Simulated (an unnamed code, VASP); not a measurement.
## Two plane-wave programs on CdSe

```
Cd Se
1.0
     4.16083    0.00000    0.00000
     0.00000    6.78930    0.00000
     0.00000    0.00000    7.54919
Cd Se
4 4
Cartesian
  0.0000 6.7805 2.5164
  2.0804 6.7805 6.2910
  2.0804 3.3858 1.2582
  0.0000 3.3858 5.0328
  0.0000 4.2318 2.5164
  2.0804 4.2318 6.2910
  2.0804 0.8371 1.2582
  0.0000 0.8371 5.0328
```

Alike in both runs: task single point; functional LDA; k mesh 4 × 4 × 4; occupations gaussian, width 0.1 eV; no spin polarisation.

```csv
,VASP,unnamed code
version,VASP 6.6.1,unnamed code
potentials or method,"VASP PAW LDA potentials, release 64 (Cd, Se)","scalar-relativistic, plane waves, PAW"
plane-wave cutoff (eV),500,420
valence electrons in the cell,72,144
```

|  | VASP | unnamed code | unnamed code less VASP |
| --- | --- | --- | --- |
| gap on the k mesh at the Fermi level (eV) | 0.47 | 0.43 | -0.034 |
| least direct gap on the mesh (eV) | 0.47 | 0.43 | -0.034 |
| pressure (GPa) | 1.8 | 1.2 | -0.53 |
| traceless stress, the component that is largest in VASP (GPa) | -2.79 | -2.71 | +0.077 |
| rms of the force components (eV/Å) | 0.214 | 0.203 | -0.0108 |

LDA's correlation is that of Perdew and Zunger in VASP and of Perdew and Wang (1992) in the unnamed code. Atom by atom the forces differ by 0.011 eV/Å (rms over components). VASP's potentials hold 72 valence electrons a cell and the unnamed code's 144, so a difference there can come from the potentials and not from the codes.

How long it took:

|  | VASP | unnamed code |
| --- | --- | --- |
| wall time | not given | 12 s |
| run on | 1 core | 4 threads |
| processor | virtual AMD Turin | Intel Xeon at 2.7 GHz |
| launch command | `mpirun -np 1 vasp_std > vasp.out` | `dft run input.yaml --threads 4 --pin off --max-ram 8192MiB --backend cpu --events-out ev --progress --plain --runs-dir out` |

Each run was timed once on a host shared with other jobs, which can slow it. A run may also have computed things that aren't shown. The unnamed code was a development build.
